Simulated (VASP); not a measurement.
# Mg2Ge in VASP: single point with PBE

Aim: the single point of Mg2Ge with PBE.

Everything below comes from runs of VASP 6.6.1. Logs are shortened: lines on timing, memory, paths and dates and some standing lists are left out, and cuts for length are marked.

## Step 1: The cell of the first run

The cell holds a slab with vacuum, 15 atoms: a = 4.504 Å, b = 6.370 Å, c = 23.009 Å, α = 90.00°, β = 90.00°, γ = 90.00°.

## Step 2: Single point, PBE

File INCAR:

```
PREC     = Accurate       # precision mode
ENCUT    = 520            # plane-wave cutoff, eV
EDIFF    = 1E-6           # SCF threshold, eV
ISMEAR   = 0              # smearing method
SIGMA    = 0.03           # smearing width, eV
LREAL    = False          # projectors in reciprocal space
LASPH    = True           # aspherical terms in the spheres
NELM     = 120            # most SCF steps
ALGO     = Normal         # electronic algorithm
ISIF     = 2              # what is computed and relaxed
LWAVE    = False          # write WAVECAR
LCHARG   = False          # write CHGCAR
LDIPOL   = True         
IDIPOL   = 3            
DIPOL    = 0.5 0.5 0.500
GGA      = PE             # functional
NBANDS   = 58             # bands
GGA_COMPAT= False        
NELMDL   = -8
```

File KPOINTS:

```
regular mesh
0
Gamma
  6 4 1
```

File POSCAR:

```
Mg2Ge
1.0
    4.5042702000      0.0000000000      0.0000000000
    0.0000000000      6.3700000000      0.0000000000
    0.0000000000      0.0000000000     23.0085000000
Ge Mg
5 10
Direct
    0.0000000000      0.0000000000      0.2974227458
    0.5000000000      0.5000000000      0.3993331312
    0.0000000000      0.0000000000      0.5000004098
    0.5000000000      0.5000000000      0.6006677002
    0.0000000000      0.0000000000      0.7025781343
    0.5000000000      0.2314003568      0.3052873287
    0.5000000000      0.7685996432      0.3052873287
    0.0000000000      0.7577383285      0.3994745455
    0.0000000000      0.2422616715      0.3994745455
    0.5000000000      0.2478567117      0.5000004814
    0.5000000000      0.7521432883      0.5000004814
    0.0000000000      0.7577382822      0.6005263370
    0.0000000000      0.2422617178      0.6005263370
    0.5000000000      0.2314002857      0.6947135062
    0.5000000000      0.7685997143      0.6947135062
```

Potentials or basis: VASP PAW PBE potentials, release 64 (Ge_d, Mg).

Command:

```bash
$ cat potpaw_PBE.64/Ge_d/POTCAR potpaw_PBE.64/Mg/POTCAR > POTCAR
$ mpirun -np 1 vasp_std > vasp.out
```

OUTCAR:

```text
PREC = Accurate
   ENCUT = 520
   EDIFF = 1E-6
   ISMEAR = 0
   LREAL = False
   LASPH = True
   NELM = 120
   ISIF = 2
   GGA = PE
   NELMDL = -8

 ion  position               nearest neighbor table
   1  0.000  0.000  0.297-   6 2.70   7 2.70   6 2.70   7 2.70   8 2.81   9 2.81
   2  0.500  0.500  0.399-   6 2.76   7 2.76   8 2.79   9 2.79   8 2.79   9 2.79  10 2.82  11 2.82

   3  0.000  0.000  0.500-  10 2.75  11 2.75  10 2.75  11 2.75   8 2.78   9 2.78  12 2.78  13 2.78

   4  0.500  0.500  0.601-  14 2.76  15 2.76  12 2.79  13 2.79  12 2.79  13 2.79  10 2.82  11 2.82

   5  0.000  0.000  0.703-  14 2.70  15 2.70  14 2.70  15 2.70  12 2.81  13 2.81
   6  0.500  0.231  0.305-   1 2.70   1 2.70   2 2.76   7 2.95   9 3.13   9 3.13   7 3.42
   7  0.500  0.769  0.305-   1 2.70   1 2.70   2 2.76   6 2.95   8 3.13   8 3.13   6 3.42
   8  0.000  0.758  0.399-   3 2.78   2 2.79   2 2.79   1 2.81   9 3.09   7 3.13   7 3.13  11 3.23
                            11 3.23   9 3.28
   9  0.000  0.242  0.399-   3 2.78   2 2.79   2 2.79   1 2.81   8 3.09   6 3.13   6 3.13  10 3.23
                            10 3.23   8 3.28
  10  0.500  0.248  0.500-   3 2.75   3 2.75   4 2.82   2 2.82  11 3.16  11 3.21  13 3.23  13 3.23
                             9 3.23   9 3.23
  11  0.500  0.752  0.500-   3 2.75   3 2.75   4 2.82   2 2.82  10 3.16  10 3.21  12 3.23  12 3.23
                             8 3.23   8 3.23
  12  0.000  0.758  0.601-   3 2.78   4 2.79   4 2.79   5 2.81  13 3.09  15 3.13  15 3.13  11 3.23
                            11 3.23  13 3.28
  13  0.000  0.242  0.601-   3 2.78   4 2.79   4 2.79   5 2.81  12 3.09  14 3.13  14 3.13  10 3.23
                            10 3.23  12 3.28
  14  0.500  0.231  0.695-   5 2.70   5 2.70   4 2.76  15 2.95  13 3.13  13 3.13  15 3.42
  15  0.500  0.769  0.695-   5 2.70   5 2.70   4 2.76  14 2.95  12 3.13  12 3.13  14 3.42

  LATTYP: Found a simple orthorhombic cell.
 ALAT       =     4.5042702000
 B/A-ratio  =     1.4142135612
 C/A-ratio  =     5.1081527036

  Lattice vectors:

 A1 = (   4.5042702000,   0.0000000000,   0.0000000000)
 A2 = (   0.0000000000,   6.3700000000,   0.0000000000)
 A3 = (   0.0000000000,   0.0000000000,  23.0085000000)

Analysis of symmetry for initial positions (statically):
=====================================================================
 Subroutine PRICEL returns:
 Original cell was already a primitive cell.

 Routine SETGRP: Setting up the symmetry group for a
 simple orthorhombic supercell.

 Subroutine GETGRP returns: Found  8 space group operations
 (whereof  8 operations were pure point group operations)
 out of a pool of  8 trial point group operations.

The static configuration has the point symmetry D_2h.

Analysis of symmetry for dynamics (positions and initial velocities):
=====================================================================
 Subroutine PRICEL returns:
 Original cell was already a primitive cell.

[... 151 lines left out ...]
 non-spin polarized calculation
 Gauss-broadening in eV      SIGMA  =   0.03
  energy-cutoff  :      520.00
  volume of cell :      660.16
 maximum number of plane-waves:     17835
 NGX is ok and might be reduce to    36
   NGX = 17   NGY = 23   NGZ = 85

 number of electron      89.9999940 magnetization

 dipolmoment           0.000000      0.000000     -0.000472 electrons x Angstroem

 Free energy of the ion-electron system (eV)
  ---------------------------------------------------
  ext. energy  EPLUGINS =         0.00000000
  ---------------------------------------------------
  free energy    TOTEN  =       -38.99002236 eV

  energy without entropy =      -38.98845209  energy(sigma->0) =      -38.98923723

 E-fermi :  -0.1831     XC(G=0):  -5.2044

 val. band max:       -0.1850152319   @ k =   0.5000   0.5000   0.0000
 cond. band min:      -0.1785313938   @ k =   0.0000   0.0000   0.0000
 fundamental gap:      0.0064838380
 Fermi energy:        -0.1830864437

 k-point     1 :       0.0000    0.0000    0.0000
  band No.  band energies     occupation
      1     -24.0467      2.00000
      2     -24.0453      2.00000
      3     -24.0452      2.00000
      4     -24.0439      2.00000
      5     -24.0236      2.00000
      6     -24.0224      2.00000
[... 709 lines left out ...]
     56       2.9827      0.00000
     57       3.3292      0.00000
 [bands above 57 left out]

------------------------ aborting loop because EDIFF is reached ----------------------------------------

 vacuum level on the upper side and lower side of the slab       (xc-potential included)        -0.164        -0.161

  FORCE on cell =-STRESS in cart. coord.  units (eV):
  Direction    XX          YY          ZZ          XY          YZ          ZX
  --------------------------------------------------------------------------------------
  -------------------------------------------------------------------------------------
  Total       -1.6305155      0.7373871     -0.2061065      0.0000000      0.0000000      0.0000000
  in kB       -3.9571576      1.7895916     -0.5002074      0.0000000      0.0000000      0.0000000
  external PRESSURE =      -0.8892578 kB  Pullay stress =       0.0000000 kB

 VOLUME and BASIS-vectors are now :
 -----------------------------------------------------------------------------
  energy-cutoff  :      520.00
  volume of cell :      660.16
      direct lattice vectors                 reciprocal lattice vectors
     4.504270200  0.000000000  0.000000000     0.222011548  0.000000000  0.000000000
     0.000000000  6.370000000  0.000000000     0.000000000  0.156985871  0.000000000
     0.000000000  0.000000000 23.008500000     0.000000000  0.000000000  0.043462199

 POSITION                                       TOTAL-FORCE (eV/Angst)
 -----------------------------------------------------------------------------------
      0.00000      0.00000      6.84325         0.000000      0.000000      0.005939
      2.25214      3.18500      9.18806         0.000000      0.000000      0.004335
      0.00000      0.00000     11.50426         0.000000      0.000000     -0.000000
      2.25214      3.18500     13.82046         0.000000      0.000000     -0.004335
      0.00000      0.00000     16.16527         0.000000      0.000000     -0.005939
      2.25214      1.47402      7.02420         0.000000     -0.005907      0.005106
      2.25214      4.89598      7.02420         0.000000      0.005907      0.005106
      0.00000      4.82679      9.19131         0.000000      0.003324      0.000542
      0.00000      1.54321      9.19131         0.000000     -0.003324      0.000542
      2.25214      1.57885     11.50426        -0.000000     -0.003002     -0.000000
      2.25214      4.79115     11.50426        -0.000000      0.003002     -0.000000
      0.00000      4.82679     13.81721         0.000000      0.003324     -0.000542
      0.00000      1.54321     13.81721         0.000000     -0.003324     -0.000542
      2.25214      1.47402     15.98432         0.000000     -0.005907     -0.005106
      2.25214      4.89598     15.98432         0.000000      0.005907     -0.005106
 -----------------------------------------------------------------------------------
    total drift:                                0.000000      0.000000     -0.051282

  FREE ENERGIE OF THE ION-ELECTRON SYSTEM (eV)
  ---------------------------------------------------
  free  energy   TOTEN  =       -38.9900223625 eV

  energy  without entropy=      -38.9884520917  energy(sigma->0) =      -38.98923723

 vacuum level on the upper side and lower side of the slab         3.574         3.578
```

OSZICAR:

```text
N       E                     dE             d eps       ncg     rms          rms(c)
DAV:   1     0.696079490873E+03    0.69608E+03   -0.40600E+04  1748   0.192E+03
DAV:   2     0.713190574818E+02   -0.62476E+03   -0.60337E+03  1576   0.467E+02
DAV:   3    -0.351722800078E+02   -0.10649E+03   -0.10410E+03  1878   0.165E+02
[... 16 lines left out ...]
DAV:  20    -0.389899181198E+02   -0.11606E-03   -0.77716E-06  1256   0.824E-03    0.211E-03
DAV:  21    -0.389899820210E+02   -0.63901E-04   -0.18973E-06  1076   0.376E-03    0.109E-03
DAV:  22    -0.389900142829E+02   -0.32262E-04   -0.14377E-06  1056   0.222E-03    0.545E-04
DAV:  23    -0.389900215123E+02   -0.72295E-05   -0.34763E-07  1076   0.137E-03    0.230E-04
DAV:  24    -0.389900223625E+02   -0.85015E-06   -0.43880E-08  1002   0.695E-04
   1 F= -.38990022E+02 E0= -.38989237E+02  d E =-.157027E-02
```

stdout:

```text
POSCAR found type information on POSCAR GeMg
 POSCAR found :  2 types and      15 ions
 scaLAPACK will be used
 LDA part: xc-table for (Slater+PW92), standard interpolation
 POSCAR, INCAR and KPOINTS ok, starting setup
 FFT: planning ... GRIDC
 FFT: planning ... GRID_SOFT
 FFT: planning ... GRID
 WAVECAR not read
 entering main loop
```

Run time: 11 min. Hardware: 1 thread of Oxide Virtual Turin-like, shared host; peak memory 0.78 GiB.

What came out:

* Free energy: -38.9900 eV
* Largest force: 0.008 eV/Å
* Band gap on the k mesh: zero (bands 45 and 46 overlap by 0.01 eV)

Forces on the atoms (eV/Å):
```
Ge   0.000  0.000  0.006
Ge   0.000  0.000  0.004
Ge   0.000  0.000  0.000
Ge   0.000  0.000 -0.004
Ge   0.000  0.000 -0.006
Mg   0.000 -0.006  0.005
Mg   0.000  0.006  0.005
Mg   0.000  0.003  0.001
Mg   0.000 -0.003  0.001
Mg   0.000 -0.003  0.000
Mg   0.000  0.003  0.000
Mg   0.000  0.003 -0.001
Mg   0.000 -0.003 -0.001
Mg   0.000 -0.006 -0.005
Mg   0.000  0.006 -0.005
```
